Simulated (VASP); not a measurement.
# AlGa3N2 (Pm) in VASP: single point with PBE

Aim: the single point of AlGa3N2 with PBE.

Everything below comes from runs of VASP 6.6.1. Logs are shortened: lines on timing, memory, paths and dates and some standing lists are left out, and cuts for length are marked.

## 1. The cell of the first run

Symmetry: Pm, No. 6, monoclinic system. The conventional cell has a = 4.460 Å, b = 3.210 Å, c = 5.993 Å, α = 90.00°, β = 95.41°, γ = 90.00°. Al (site symmetry m) has 1 N at 1.93 Å and 3 Ga at 2.70 to 2.79 Å within 2.8 Å. Within 2.6 Å of Ga (site symmetry m) lie 3 N at 2.00 Å. Ga (site symmetry m) has 3 N at 1.96 to 1.98 Å within 2.6 Å. Within 2.8 Å of Ga (site symmetry m) lie 1 N at 1.93 Å and 2 Al at 2.70 Å and 1 Ga at 2.72 Å. Within 2.6 Å of N (site symmetry m) lie 1 Al at 1.93 Å and 3 Ga at 1.96 to 2.00 Å. Within 2.6 Å of N (site symmetry m) lie 4 Ga at 1.93 to 2.00 Å.

The cell was generated, and may not be a known phase.

## 2. Single point, PBE, collinear spin, ferromagnetic start

Contents of INCAR:

```
SYSTEM = AlGa3N2
ALGO = Normal
EDIFF = 1E-6
ENCUT = 600
GGA = PE
GGA_COMPAT = .FALSE.
ISIF = 2
ISMEAR = 0
ISPIN = 2
LASPH = .TRUE.
LCHARG = .TRUE.
LELF = .TRUE.
LORBIT = 11
LREAL = .FALSE.
LVHAR = .TRUE.
LWAVE = .FALSE.
MAGMOM = 0 0 0 0 1 1
NBANDS = 39
NELM = 200
PREC = Accurate
SIGMA = 0.1
```

Contents of KPOINTS:

```
k-points
0
G
  4 6 4
  0 0 0
```

Contents of POSCAR:

```
AlGa3N2
1.0
    4.4601765001      0.0000000000      0.0000000000
    0.0000000000      3.2104280452      0.0000000000
   -0.5646025056      0.0000000000      5.9666353734
Al Ga N
1 3 2
Direct
    0.3171605002      0.5000000000      0.7975395330
    0.8277804144      0.0000000000      0.0317628124
    0.3674883136      0.5000000000      0.3364383131
    0.8944109597      0.0000000000      0.5854632962
    0.0958528382      0.5000000000      0.0587407977
    0.6223079638      0.0000000000      0.3150562376
```

Potentials or basis: VASP PAW PBE potentials, release 64 (Al, Ga_d, N).

Command:

```bash
cat potpaw_PBE.64/Al/POTCAR potpaw_PBE.64/Ga_d/POTCAR potpaw_PBE.64/N/POTCAR > POTCAR
mpirun -np 1 vasp_std > vasp.out
```

OUTCAR:

```text
SYSTEM = AlGa3N2
   EDIFF = 1E-6
   ENCUT = 600
   GGA = PE
   ISIF = 2
   ISMEAR = 0
   ISPIN = 2
   LASPH = .TRUE.
   LORBIT = 11
   LREAL = .FALSE.
   NELM = 200
   PREC = Accurate

 ion  position               nearest neighbor table
   1  0.317  0.500  0.798-   5 1.93   4 2.70   4 2.70   3 2.79   2 3.02   2 3.02
   2  0.828  0.000  0.032-   5 2.00   5 2.00   6 2.00   4 2.72   1 3.02   1 3.02
   3  0.367  0.500  0.336-   5 1.96   6 1.98   6 1.98   1 2.79
   4  0.894  0.000  0.585-   6 1.93   1 2.70   1 2.70   2 2.72
   5  0.096  0.500  0.059-   1 1.93   3 1.96   2 2.00   2 2.00
   6  0.622  0.000  0.315-   4 1.93   3 1.98   3 1.98   2 2.00

  LATTYP: Found a simple monoclinic cell.
 ALAT       =     4.4601765001
 B/A-ratio  =     0.7197984307
 C/A-ratio  =     1.3437336062
 COS(beta)  =    -0.0942057859

  Lattice vectors:

 A1 = (   4.4601765001,   0.0000000000,   0.0000000000)
 A2 = (   0.0000000000,   3.2104280452,   0.0000000000)
 A3 = (  -0.5646025056,   0.0000000000,   5.9666353734)

Analysis of symmetry for initial positions (statically):
=====================================================================
 Subroutine PRICEL returns:
 Original cell was already a primitive cell.

 Routine SETGRP: Setting up the symmetry group for a
 simple monoclinic supercell.

 Subroutine GETGRP returns: Found  2 space group operations
 (whereof  2 operations were pure point group operations)
 out of a pool of  4 trial point group operations.

The static configuration has the point symmetry C_1h.

Analysis of symmetry for dynamics (positions and initial velocities):
=====================================================================
 Subroutine PRICEL returns:
 Original cell was already a primitive cell.

 Routine SETGRP: Setting up the symmetry group for a
 simple monoclinic supercell.

 Subroutine GETGRP returns: Found  2 space group operations
 (whereof  2 operations were pure point group operations)
 out of a pool of  4 trial point group operations.

The dynamic configuration has the point symmetry C_1h.

Analysis of structural, dynamic, and magnetic symmetry:
=====================================================================
 Subroutine PRICEL returns:
 Original cell was already a primitive cell.

 Routine SETGRP: Setting up the symmetry group for a
 simple monoclinic supercell.

 Subroutine GETGRP returns: Found  2 space group operations
 (whereof  2 operations were pure point group operations)
 out of a pool of  4 trial point group operations.

The overall configuration has the point symmetry C_1h.
[... 143 lines left out ...]
   NGX = 17   NGY = 13   NGZ = 23

 number of electron      52.0000014 magnetization       0.0001762

 number of electron      52.0000014 magnetization      -0.0001276

 Free energy of the ion-electron system (eV)
  ---------------------------------------------------
  ext. energy  EPLUGINS =         0.00000000
  ---------------------------------------------------
  free energy    TOTEN  =       -29.62353002 eV

  energy without entropy =      -29.61873805  energy(sigma->0) =      -29.62113403

 E-fermi :   6.2736     XC(G=0): -10.9813

 val. band max:        6.2456116356   @ k =   0.5000   0.0000   0.2500
 cond. band min:       6.3247323181   @ k =   0.0000   0.5000   0.0000
 fundamental gap:      0.0791206825
 Fermi energy:         6.2735715761

 spin component 1

 k-point     1 :       0.0000    0.0000    0.0000
  band No.  band energies     occupation
      1     -10.5465      1.00000
      2      -9.9526      1.00000
      3      -8.8166      1.00000
      4      -8.7832      1.00000
      5      -8.7497      1.00000
      6      -8.7008      1.00000
[... 973 lines left out ...]
     37      15.6990      0.00000
     38      16.1527      0.00000

 [... further k-points ...]

 spin component 2

 k-point     1 :       0.0000    0.0000    0.0000
  band No.  band energies     occupation
      1     -10.5466      1.00000
      2      -9.9526      1.00000
      3      -8.8166      1.00000
      4      -8.7832      1.00000
      5      -8.7497      1.00000
      6      -8.7008      1.00000
[... 973 lines left out ...]
     37      15.6990      0.00000
     38      16.1526      0.00000

 [... further k-points ...]

 [bands above 38 left out]

------------------------ aborting loop because EDIFF is reached ----------------------------------------

  FORCE on cell =-STRESS in cart. coord.  units (eV):
  Direction    XX          YY          ZZ          XY          YZ          ZX
  --------------------------------------------------------------------------------------
  -------------------------------------------------------------------------------------
  Total        0.1075179      0.0252831     -0.0858781      0.0000000      0.0000000      0.0303798
  in kB        2.0162613      0.4741283     -1.6104552      0.0000000      0.0000000      0.5697059
  external PRESSURE =       0.2933114 kB  Pullay stress =       0.0000000 kB

 VOLUME and BASIS-vectors are now :
 -----------------------------------------------------------------------------
  energy-cutoff  :      600.00
  volume of cell :       85.44
      direct lattice vectors                 reciprocal lattice vectors
     4.460176500  0.000000000  0.000000000     0.224206374  0.000000000  0.021215890
     0.000000000  3.210428045  0.000000000     0.000000000  0.311484944  0.000000000
    -0.564602506  0.000000000  5.966635373     0.000000000  0.000000000  0.167598644

 POSITION                                       TOTAL-FORCE (eV/Angst)
 -----------------------------------------------------------------------------------
      0.96430      1.60521      4.75863        -0.027790      0.000000      0.017441
      3.67411      0.00000      0.18952         0.004346      0.000000      0.009141
      1.44911      1.60521      2.00740         0.004525      0.000000      0.023535
      3.65868      0.00000      3.49325         0.012135      0.000000      0.015060
      0.39436      1.60521      0.35048         0.020280      0.000000     -0.042019
      2.59772      0.00000      1.87983        -0.013497      0.000000     -0.023159
 -----------------------------------------------------------------------------------
    total drift:                                0.000085     -0.000000      0.000567

  FREE ENERGIE OF THE ION-ELECTRON SYSTEM (eV)
  ---------------------------------------------------
  free  energy   TOTEN  =       -29.6235300166 eV

  energy  without entropy=      -29.6187380514  energy(sigma->0) =      -29.62113403

 total charge

# of ion       s       p       d       tot
------------------------------------------
    1        0.414   0.331   0.000   0.746
    2        0.814   0.773  10.095  11.682
    3        0.823   0.800  10.101  11.724
    4        0.975   0.699   9.997  11.671
    5        1.243   2.467   0.000   3.710
    6        1.249   2.446   0.000   3.695
--------------------------------------------------
tot          5.518   7.516  30.193  43.227

 magnetization (x)

# of ion       s       p       d       tot
------------------------------------------
    1       -0.000   0.000   0.000  -0.000
    2       -0.000  -0.000   0.000  -0.000
    3       -0.000  -0.000   0.000  -0.000
    4       -0.000  -0.000  -0.000  -0.000
    5       -0.000   0.000   0.000  -0.000
    6       -0.000   0.000   0.000   0.000
--------------------------------------------------
tot         -0.000  -0.000   0.000  -0.000
```

OSZICAR:

```text
N       E                     dE             d eps       ncg     rms          rms(c)
DAV:   1     0.504757940217E+03    0.50476E+03   -0.24897E+04  7039   0.248E+03
DAV:   2     0.539639941347E+02   -0.45079E+03   -0.41866E+03  6351   0.623E+02
DAV:   3    -0.285742262732E+02   -0.82538E+02   -0.80154E+02  7116   0.176E+02
DAV:   4    -0.334637583089E+02   -0.48895E+01   -0.48453E+01  7897   0.452E+01
DAV:   5    -0.336022464638E+02   -0.13849E+00   -0.13841E+00  7477   0.764E+00    0.131E+01
DAV:   6    -0.295126302335E+02    0.40896E+01   -0.12126E+01 10810   0.409E+01    0.389E+00
DAV:   7    -0.296532313035E+02   -0.14060E+00   -0.27142E+00  6681   0.117E+01    0.301E+00
DAV:   8    -0.296304083385E+02    0.22823E-01   -0.28109E-01  9443   0.563E+00    0.115E+00
DAV:   9    -0.296212418469E+02    0.91665E-02   -0.46004E-02  8175   0.317E+00    0.321E-01
DAV:  10    -0.296230976962E+02   -0.18558E-02   -0.87656E-03  7477   0.860E-01    0.233E-01
DAV:  11    -0.296233881379E+02   -0.29044E-03   -0.10353E-03  7583   0.524E-01    0.125E-01
DAV:  12    -0.296235350404E+02   -0.14690E-03   -0.30009E-04  8409   0.199E-01    0.402E-02
DAV:  13    -0.296235269160E+02    0.81244E-05   -0.91729E-05 10076   0.106E-01    0.156E-02
DAV:  14    -0.296235301302E+02   -0.32141E-05   -0.27280E-05  7365   0.338E-02    0.935E-03
DAV:  15    -0.296235300166E+02    0.11352E-06   -0.21146E-06  5724   0.145E-02
   1 F= -.29623530E+02 E0= -.29621134E+02  d E =-.479197E-02  mag=    -0.0000
```

stdout:

```text
POSCAR found type information on POSCAR AlGaN
 POSCAR found :  3 types and       6 ions
 scaLAPACK will be used
 LDA part: xc-table for (Slater+PW92), standard interpolation
 POSCAR, INCAR and KPOINTS ok, starting setup
 FFT: planning ... GRIDC
 FFT: planning ... GRID_SOFT
 FFT: planning ... GRID
 WAVECAR not read
 entering main loop
```

Run time: 8.6 min. Hardware: 1 thread of Intel Xeon 8259CL, shared host; peak memory 0.41 GiB.

Results:

* Free energy: -29.6235 eV
* Pressure: 0.0 GPa
* Largest force: 0.047 eV/Å
* Band gap on the k mesh: zero (filled and empty bands overlap)
* Net moment: 0.00 μB per cell
* Valence electrons inside the program's atomic spheres: Al 0.75; Ga 11.68, 11.72, 11.67; N 3.71, 3.69

Forces on the atoms (eV/Å):
```
Al  -0.028  0.000  0.017
Ga   0.004  0.000  0.009
Ga   0.005  0.000  0.024
Ga   0.012  0.000  0.015
N    0.020  0.000 -0.042
N   -0.013  0.000 -0.023
```

Levels at points of the mesh, in eV from the Fermi level:
Spin up:
```
           k point  band 23  band 24  band 25  band 26  band 27  band 28  band 29  band 30
(0.00, 0.00, 0.00)    -3.45    -2.13    -2.04    -0.50     1.32     2.16     3.79     4.90
(0.50, 0.00, 0.00)    -2.63    -2.48    -2.05     0.36     1.33     3.47     3.78     5.54
(0.00, 0.50, 0.00)    -4.28    -2.89    -2.84    -0.43     0.05     1.89     2.24     2.45
(0.50, 0.50, 0.00)    -4.14    -3.62    -3.14    -2.60    -1.21     2.13     2.82     4.17
(0.00, 0.00, 0.50)    -3.37    -2.91    -2.13    -0.61     0.66     1.51     4.07     4.73
(0.50, 0.00, 0.50)    -2.94    -2.78    -2.59    -0.30     0.93     3.29     3.83     5.24
(0.00, 0.50, 0.50)    -4.27    -3.32    -2.87     0.06     0.53     1.02     1.71     2.95
(0.50, 0.50, 0.50)    -4.84    -1.95    -1.87    -1.49    -0.53     1.48     1.52     3.50
```
Spin down:
```csv
k point,band 23,band 24,band 25,band 26,band 27,band 28,band 29,band 30
"(0.00, 0.00, 0.00)",-3.45,-2.13,-2.04,-0.50,1.32,2.16,3.79,4.90
"(0.50, 0.00, 0.00)",-2.63,-2.48,-2.05,0.36,1.33,3.47,3.78,5.54
"(0.00, 0.50, 0.00)",-4.28,-2.89,-2.84,-0.43,0.05,1.89,2.24,2.45
"(0.50, 0.50, 0.00)",-4.14,-3.62,-3.14,-2.60,-1.21,2.13,2.82,4.17
"(0.00, 0.00, 0.50)",-3.37,-2.91,-2.13,-0.61,0.66,1.51,4.07,4.73
"(0.50, 0.00, 0.50)",-2.94,-2.78,-2.60,-0.30,0.92,3.29,3.83,5.24
"(0.00, 0.50, 0.50)",-4.27,-3.32,-2.87,0.06,0.53,1.02,1.71,2.95
"(0.50, 0.50, 0.50)",-4.84,-1.95,-1.87,-1.49,-0.53,1.48,1.52,3.50
```

The gap in the log of VASP goes by the Fermi energy; the results here count the filled bands.